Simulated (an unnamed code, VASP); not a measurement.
## One calculation of GeBi3, two programs

INCAR

```
  ALGO = Normal
  EDIFF = 1E-6
  ENCUT = 520
  GGA = PS
  ISIF = 2
  ISMEAR = 1
  LASPH = True
  LCHARG = False
  LREAL = False
  LWAVE = False
  NBANDS = 38
  NELM = 100
  PREC = Accurate
  SIGMA = 0.1
```

File KPOINTS:

```
k-points
0
Gamma
  6 6 6
```

Contents of POSCAR:

```
GeBi3
1.0
    0.0000000000      3.8668210000      3.8668210000
    3.8668210000      0.0000000000      3.8668210000
    3.8668210000      3.8668210000      0.0000000000
Bi Ge
3 1
Direct
    0.5000000000      0.5000000000      0.5000000000
    0.7500000000      0.7500000000      0.7500000000
    0.2500000000      0.2500000000      0.2500000000
    0.0000000000      0.0000000000      0.0000000000
```

input.yaml

```yaml
crystal:
  lattice:
    - [0.0, 3.866821, 3.866821]
    - [3.866821, 0.0, 3.866821]
    - [3.866821, 3.866821, 0.0]
  atoms:
    - { symbol: Bi, position: [0.5, 0.5, 0.5] }
    - { symbol: Bi, position: [0.75, 0.75, 0.75] }
    - { symbol: Bi, position: [0.25, 0.25, 0.25] }
    - { symbol: Ge, position: [0.0, 0.0, 0.0] }
kpoints:
  mp_grid: { grid: [6, 6, 6] }
  band_path:
    path:
      - [0.0, 0.0, 0.0]
      - [0.5, 0.0, 0.5]
      - [0.5, 0.25, 0.75]
      - [0.375, 0.375, 0.75]
      - [0.0, 0.0, 0.0]
      - [0.5, 0.5, 0.5]
      - [0.625, 0.25, 0.625]
      - [0.5, 0.25, 0.75]
    npoints: 12
scf:
  occupations: { method: methfessel_paxton, width: 0.1 }
hamiltonian:
  xc: pbesol
  pseudopotentials: { kind: all_electron, lapw: { basis_error: 0.002 } }
output:
  forces: true
  stress: true
  eigenvalues: true
```

Alike in both runs: functional PBEsol; k mesh 6 × 6 × 6; occupations methfessel-paxton of order 1, width 0.1 eV; no spin polarisation.

|  | VASP | unnamed code |
| --- | --- | --- |
| version | VASP 6.6.1 | unnamed code |
| potentials or method | VASP PAW PBE potentials, release 64 (Bi_d, Ge_d), cutoff 520 eV | all-electron LAPW, scalar-relativistic |
| task | single point | band structure |

```tsv
	VASP	unnamed code	unnamed code less VASP
gap on the k mesh at the Fermi level (eV)	none	none	-
pressure (GPa)	-1.8	-1.8	+0.04
```

VASP's potentials were made for PBE, not for PBEsol. A gap of «none» marks a metal or a gap that the smearing closes. The unnamed code ran all-electron here, and VASP with PAW potentials.

Spin-orbit coupling is off throughout.

How long it took:

- unnamed code: 34 s of wall time on 2 threads of an Arm Neoverse V2, started by `dft run input.yaml --threads 2 --pin off --max-ram 6144MiB --backend cpu --events-out ev --progress --plain --runs-dir out`.

Each run was timed once on a shared host, so it is rough. A run may also have computed things that aren't shown. The unnamed code was a development build. These times show the scale of the cost.
